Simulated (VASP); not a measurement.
# Si5Se (P-62m) in VASP: relaxation of cell and atoms with PBE

Aim: the relaxation of cell and atoms of Si5Se with PBE.

Program: VASP 6.6.1. These are calculated values, not measurements. Logs are shortened: lines on timing, memory, paths and dates and some standing lists are left out, and cuts for length are marked.

## Step 1: The cell of the first run

Symmetry: P-62m, No. 189, hexagonal system. The conventional cell has a = 6.096 Å, b = 6.096 Å, c = 4.349 Å, α = 90.00°, β = 90.00°, γ = 120.00°. Within 3.1 Å of Si (site symmetry m2m) lie 4 Si at 2.31 to 2.68 Å and 2 Se at 2.67 Å. Within 3.1 Å of Si (site symmetry -6) lie 3 Si at 2.31 Å. Se (site symmetry -62m) has 6 Si at 2.67 Å within 3.5 Å.

The cell was generated, and may not be a known phase.

## Step 2: Relaxation of cell and atoms, PBE

INCAR reads:

```
  PREC = Accurate
  ENCUT = 600
  EDIFF = 1E-6
  ISMEAR = 0
  SIGMA = 0.1
  LREAL = False
  LASPH = True
  NELM = 60
  ALGO = Normal
  ISIF = 3
  LWAVE = False
  LCHARG = False
  GGA = PE
  IBRION = 2
  NSW = 100
  EDIFFG = -0.01
```

KPOINTS reads:

```
regular mesh
0
Gamma
  6 6 10
```

POSCAR reads:

```
Si5Se
1.0
    6.0962689174      0.0000000000      0.0000000000
   -3.0481344587      5.2795237507      0.0000000000
    0.0000000000      0.0000000000      4.3492630129
Si Se
5 1
Direct
    0.2540053460      0.0000000000      0.0000000000
    0.0000000000      0.2540053460      0.0000000000
    0.7459946540      0.7459946540      0.0000000000
    0.3333333333      0.6666666667      0.0000000000
    0.6666666667      0.3333333333      0.0000000000
    0.0000000000      0.0000000000      0.5000000000
```

Potentials or basis: VASP PAW PBE potentials, release 64 (Si, Se).

Run with:

```bash
$ cat potpaw_PBE.64/Si/POTCAR potpaw_PBE.64/Se/POTCAR > POTCAR
$ mpirun -np 1 vasp_std > vasp.out
```

OUTCAR:

```text
PREC = Accurate
   ENCUT = 600
   EDIFF = 1E-6
   ISMEAR = 0
   LREAL = False
   LASPH = True
   NELM = 60
   ISIF = 3
   GGA = PE
   IBRION = 2
   NSW = 100
   EDIFFG = -0.01

 ion  position               nearest neighbor table
   1  0.254  0.000  0.000-   4 2.31   5 2.31   6 2.67   6 2.67   2 2.68   3 2.68
   2  0.000  0.254  0.000-   5 2.31   4 2.31   6 2.67   6 2.67   3 2.68   1 2.68
   3  0.746  0.746  0.000-   5 2.31   4 2.31   6 2.67   6 2.67   2 2.68   1 2.68
   4  0.333  0.667  0.000-   1 2.31   2 2.31   3 2.31
   5  0.667  0.333  0.000-   2 2.31   1 2.31   3 2.31
   6  0.000  0.000  0.500-   2 2.67   3 2.67   2 2.67   3 2.67   1 2.67   1 2.67

  LATTYP: Found a hexagonal cell.
 ALAT       =     6.0962689174
 C/A-ratio  =     0.7134303082

  Lattice vectors:

 A1 = (   6.0962689174,   0.0000000000,   0.0000000000)
 A2 = (  -3.0481344587,   5.2795237507,   0.0000000000)
 A3 = (   0.0000000000,   0.0000000000,   4.3492630129)

Analysis of symmetry for initial positions (statically):
=====================================================================
 Subroutine PRICEL returns:
 Original cell was already a primitive cell.

 Routine SETGRP: Setting up the symmetry group for a
 hexagonal supercell.

 Subroutine GETGRP returns: Found 12 space group operations
 (whereof 12 operations were pure point group operations)
 out of a pool of 24 trial point group operations.

The static configuration has the point symmetry D_3h.

Analysis of symmetry for dynamics (positions and initial velocities):
=====================================================================
 Subroutine PRICEL returns:
 Original cell was already a primitive cell.

 Routine SETGRP: Setting up the symmetry group for a
 hexagonal supercell.

 Subroutine GETGRP returns: Found 12 space group operations
 (whereof 12 operations were pure point group operations)
 out of a pool of 24 trial point group operations.

The dynamic configuration has the point symmetry D_3h.

 Subroutine INISYM returns: Found 12 space group operations
 (whereof 12 operations are pure point group operations),
 and found     1 'primitive' translations

----------------------------------------------------------------------------------------

                                     Primitive cell

  volume of cell :     139.9828

  direct lattice vectors                    reciprocal lattice vectors
     6.096268917  0.000000000  0.000000000     0.164034759  0.094705512  0.000000000
    -3.048134459  5.279523751  0.000000000     0.000000000  0.189411024  0.000000000
     0.000000000  0.000000000  4.349263013     0.000000000  0.000000000  0.229924012

  length of vectors
     6.096268917  6.096268917  4.349263013     0.189411024  0.189411024  0.229924012

  position of ions in fractional coordinates (direct lattice)
     0.254005346  0.000000000  0.000000000
     1.000000000  0.254005346  0.000000000
     0.745994654  0.745994654  0.000000000
     0.333333333  0.666666667  0.000000000
     0.666666667  0.333333333  0.000000000
     0.000000000  0.000000000  0.500000000

  ion indices of the primitive-cell ions
   primitive index   ion index
                 1           1
                 2           2
                 3           3
                 4           4
                 5           5
                 6           6

----------------------------------------------------------------------------------------

 KPOINTS: regular mesh

Automatic generation of k-mesh.
 Grid dimensions read from file:
 generate k-points for:    6    6   10

 Generating k-lattice:

  Cartesian coordinates                     Fractional coordinates (reciprocal lattice)
     0.027339126  0.015784252  0.000000000     0.166666667 -0.000000000  0.000000000
     0.000000000  0.031568504  0.000000000     0.000000000  0.166666667  0.000000000
     0.000000000  0.000000000  0.022992401     0.000000000  0.000000000  0.100000000

  Length of vectors
     0.031568504  0.031568504  0.022992401

  Shift w.r.t. Gamma in fractional coordinates (k-lattice)
     0.000000000  0.000000000  0.000000000

 Subroutine IBZKPT returns following result:
 ===========================================

 Found     42 irreducible k-points:

 Following reciprocal coordinates:
            Coordinates               Weight
  0.000000  0.000000  0.000000      1.000000
  0.166667  0.000000  0.000000      6.000000
  0.333333 -0.000000  0.000000      6.000000
  0.500000 -0.000000  0.000000      3.000000
  0.166667  0.166667  0.000000      6.000000
  0.333333  0.166667  0.000000     12.000000
[... 16 lines left out ...]
  0.166667  0.000000  0.300000     12.000000
  0.333333 -0.000000  0.300000     12.000000
 [... further k-points ...]
   k-points           NKPTS =     42   k-points in BZ     NKDIM =     42   number of bands    NBANDS=     17
   number of dos      NEDOS =    301   number of ions     NIONS =      6
   total plane-waves  NPLWV =  90000
   dimension x,y,z NGX =    50 NGY =   50 NGZ =   36
   dimension x,y,z NGXF=   100 NGYF=  100 NGZF=   72
   ions per type =               5   1
   NGX,Y,Z   is equivalent  to a cutoff of  13.64, 13.64, 13.76 a.u.
   NGXF,Y,Z  is equivalent  to a cutoff of  27.27, 27.27, 27.52 a.u.
 SYSTEM =  unknown system
   PREC   = accura    normal or accurate (medium, high low for compatibility)
   ISTART =      0    job   : 0-new  1-cont  2-samecut
   ICHARG =      2    charge: 1-file 2-atom 10-const
   ISPIN  =      1    spin polarized calculation?
   LNONCOLLINEAR =      F non collinear calculations
   LSORBIT =      F    spin-orbit coupling
   LASPH  =      T    aspherical Exc in radial PAW
   ENCUT  =  600.0 eV  44.10 Ry    6.64 a.u.  12.18 12.18  8.69*2*pi/ulx,y,z
   NELM   =     60;   NELMIN=  2; NELMDL= -5     # of ELM steps
   EDIFF  = 0.1E-05   stopping-criterion for ELM
   LREAL  =      F    real-space projection
   EDIFFG = -.1E-01   stopping-criterion for IOM
   NSW    =    100    number of steps for IOM
   IBRION =      2    ionic relax: 0-MD 1-quasi-New 2-CG
   NFREE  =      1    steps in history (QN), initial steepest desc. (CG)
   ISIF   =      3    stress and relaxation
   ISYM   =      2    0-nonsym 1-usesym 2-fastsym
   POTIM  = 0.5000    time-step for ionic-motion
   TEBEG  =    0.0;   TEEND  =   0.0 temperature during run
   PSTRESS=    0.0 pullay stress
   NELECT =      26.0000    total number of electrons
   NUPDOWN=      -1.0000    fix difference up-down
   EMIN   =  10.00;   EMAX   =-10.00  energy-range for DOS
   EFERMI =   0.00;   METHOD = LEGACY
   ISMEAR =     0;   SIGMA  =   0.10  broadening in eV -4-tet -1-fermi 0-gaus
   EFERMI_NEDOS =   21; number of points for ismear=-14 and -15
   IALGO  =     38    algorithm
   IMIX   =      4    mixing-type and parameters
     AMIX     =   0.40;   BMIX     =  1.00
     AMIX_MAG =   1.60;   BMIX_MAG =  1.00
  volume/ion in A,a.u.               =      23.33       157.44
  Fermi-wavevector in a.u.,A,eV,Ry     =   0.934059  1.765116 11.870630  0.872467
  Thomas-Fermi vector in A             =   2.060825
   LORBIT       =      0    0 simple, 1 ext, 2 COOP (PROOUT), +10 PAW based schemes
   GGA     = PE    functional components
   LHFCALC =     F    Hartree Fock is set to
   AEXX    =    0.0000 exact exchange contribution
   IVDW    =     0    specifies the selected vdW correction
   LEPSILON=     F    determine dielectric tensor
   LRPA    =     F    only Hartree local field effects (RPA)
 conjugate gradient relaxation of ions
 non-spin polarized calculation
 Gauss-broadening in eV      SIGMA  =   0.10
  energy-cutoff  :      600.00
  volume of cell :      139.98
 maximum number of plane-waves:      4698
 NGX is ok and might be reduce to    50

--------------------------------------- Ionic step        1  -------------------------------------------

 number of electron      25.9999999 magnetization

 Free energy of the ion-electron system (eV)
  ---------------------------------------------------
  ext. energy  EPLUGINS =         0.00000000
  ---------------------------------------------------
  free energy    TOTEN  =       -27.11404683 eV

  energy without entropy =      -27.09403548  energy(sigma->0) =      -27.10404116

------------------------ aborting loop because EDIFF is reached ----------------------------------------

  FORCE on cell =-STRESS in cart. coord.  units (eV):
  Direction    XX          YY          ZZ          XY          YZ          ZX
  --------------------------------------------------------------------------------------
  -------------------------------------------------------------------------------------
  Total        0.6085822      0.6085822     -1.1377690     -0.0000000     -0.0000000     -0.0000000
  in kB        6.9655479      6.9655479    -13.0223736     -0.0000000     -0.0000000     -0.0000000
  external PRESSURE =       0.3029074 kB  Pullay stress =       0.0000000 kB
[... 101 lines left out ...]
  FREE ENERGIE OF THE ION-ELECTRON SYSTEM (eV)
  ---------------------------------------------------
  free  energy   TOTEN  =       -27.1409875590 eV

  energy  without entropy=      -27.1262910695  energy(sigma->0) =      -27.13363931

[... ionic steps 4 to 15 ...]

--------------------------------------- Ionic step       16  -------------------------------------------

 number of electron      26.0000000 magnetization

------------------------ aborting loop because EDIFF is reached ----------------------------------------

  FORCE on cell =-STRESS in cart. coord.  units (eV):
  Direction    XX          YY          ZZ          XY          YZ          ZX
  --------------------------------------------------------------------------------------
  -------------------------------------------------------------------------------------
  Total        0.0293832      0.0293832      0.0119198      0.0000000      0.0000000      0.0000000
  in kB        0.3431346      0.3431346      0.1391978      0.0000000      0.0000000      0.0000000
  external PRESSURE =       0.2751557 kB  Pullay stress =       0.0000000 kB
[... 65 lines left out ...]
  energy  without entropy=      -27.1810087292  energy(sigma->0) =      -27.18604210

--------------------------------------- Ionic step       18  -------------------------------------------

 number of electron      26.0000000 magnetization

 Free energy of the ion-electron system (eV)
  ---------------------------------------------------
  ext. energy  EPLUGINS =         0.00000000
  ---------------------------------------------------
  free energy    TOTEN  =       -27.19109753 eV

  energy without entropy =      -27.18100859  energy(sigma->0) =      -27.18605306

 E-fermi :   4.7483     XC(G=0):  -9.0187

 val. band max:        4.7480701294   @ k =   0.0000   0.0000   0.0000
 cond. band min:       4.7592818822   @ k =   0.3333   0.1667   0.0000
 fundamental gap:      0.0112117527
 Fermi energy:         4.7483051071

 k-point     1 :       0.0000    0.0000    0.0000
  band No.  band energies     occupation
      1     -10.2778      2.00000
      2      -5.4930      2.00000
      3      -3.3224      2.00000
      4      -3.3224      2.00000
      5      -2.6234      2.00000
      6      -0.3844      2.00000
[... 9 lines left out ...]
     16       7.2889      0.00000
     17       7.2889      0.00000
[... 443 lines left out ...]
      1      -9.7807      2.00000
      2      -5.6127      2.00000
      3      -4.3759      2.00000
      4      -3.5796      2.00000
      5      -2.2967      2.00000
      6      -0.8949      2.00000
[... 9 lines left out ...]
     16       6.9382      0.00000
     17       7.5624      0.00000

 [... further k-points ...]
[... 5 lines left out ...]
  --------------------------------------------------------------------------------------
  -------------------------------------------------------------------------------------
  Total       -0.0152157     -0.0152157     -0.0151091     -0.0000000     -0.0000000      0.0000000
  in kB       -0.1775628     -0.1775628     -0.1763191     -0.0000000     -0.0000000      0.0000000
  external PRESSURE =      -0.1771482 kB  Pullay stress =       0.0000000 kB
[... 21 lines left out ...]
  FREE ENERGIE OF THE ION-ELECTRON SYSTEM (eV)
  ---------------------------------------------------
  free  energy   TOTEN  =       -27.1910975331 eV

  energy  without entropy=      -27.1810085885  energy(sigma->0) =      -27.18605306

 reached required accuracy - stopping structural energy minimisation
```

Run time: 17 min. Hardware: 1 thread of Intel Xeon Platinum 8488C (Sapphire Rapids), shared host; peak memory 0.35 GiB.

Results:

| Property | Result |
| --- | --- |
| Free energy | -27.1911 eV |
| Relaxed volume | 22.88 Å³/atom |
| Relaxed cell | a = 6.265 Å, b = 6.265 Å, c = 4.039 Å, α = 90.00°, β = 90.00°, γ = 120.00° |
| Space group after relaxing (to 0.1 Å) | P-62m (No. 189) |
| Energy gained by relaxing | 12.8 meV/atom |
| Ionic steps | 18 |
| Pressure after relaxing | 0.0 GPa |
| Largest force after relaxing | 0.007 eV/Å |
| Band gap on the k mesh | zero (bands 13 and 14 overlap by 1.95 eV) |

Forces on the atoms (eV/Å):
```
Si  -0.007  0.000  0.000
Si   0.003 -0.006  0.000
Si   0.003  0.006  0.000
Si   0.000  0.000  0.000
Si   0.000  0.000  0.000
Se   0.000  0.000  0.000
```

Step by step:
```
step  energy change (eV)  largest force (eV/Å)  pressure (GPa)  volume (Å³)
   1              0.0000                0.1348            0.03       139.98
   2             -0.0157                0.1808           -0.26       140.06
   3             -0.0269                0.2614           -0.64       140.15
   4             -0.0376                0.1750           -0.10       138.86
   5             -0.0444                0.0884            0.62       137.17
   6             -0.0452                0.0414            0.98       136.34
   7             -0.0503                0.0271            1.00       136.16
   8             -0.0635                0.0492            1.08       135.57
   9             -0.0556                0.2441            1.47       134.33
  10             -0.0667                0.1298            1.21       135.12
  11             -0.0756                0.0516            0.47       136.33
  12             -0.0768                0.0067            0.04       137.06
  13             -0.0768                0.0105            0.07       137.00
  14             -0.0768                0.0129            0.09       136.96
  15             -0.0769                0.0132            0.08       137.02
  16             -0.0770                0.0152            0.03       137.20
  17             -0.0770                0.0157            0.01       137.26
  18             -0.0771                0.0067           -0.02       137.29
```

Final structure:
```yaml
crystal:
  lattice:
    - [6.26468, 0.00000, 0.00000]
    - [-3.13234, 5.42537, 0.00000]
    - [0.00000, 0.00000, 4.03945]
  atoms:
    - { symbol: Si, position: [0.27109, 0.00000, 0.00000] }
    - { symbol: Si, position: [0.00000, 0.27109, 0.00000] }
    - { symbol: Si, position: [0.72891, 0.72891, 0.00000] }
    - { symbol: Si, position: [0.33333, 0.66667, 0.00000] }
    - { symbol: Si, position: [0.66667, 0.33333, 0.00000] }
    - { symbol: Se, position: [0.00000, 0.00000, 0.50000] }
```

Levels at points of the mesh, in eV from the Fermi level:
```
           k point  band 9  band 10  band 11  band 12  band 13  band 14  band 15  band 16  band 17
(0.00, 0.00, 0.00)   -3.88    -1.69    -1.69     0.00     0.98     0.98     1.93     2.54     2.54
(0.50, 0.00, 0.00)   -3.33    -2.38    -2.21    -0.74     0.26     1.04     1.32     1.49     1.69
(0.00, 0.00, 0.50)   -4.14    -4.14    -3.06    -0.35     0.92     0.92     1.16     1.16     2.41
(0.50, 0.00, 0.50)   -3.58    -2.37    -1.83    -1.15    -1.00    -0.96     0.84     1.56     3.04
```
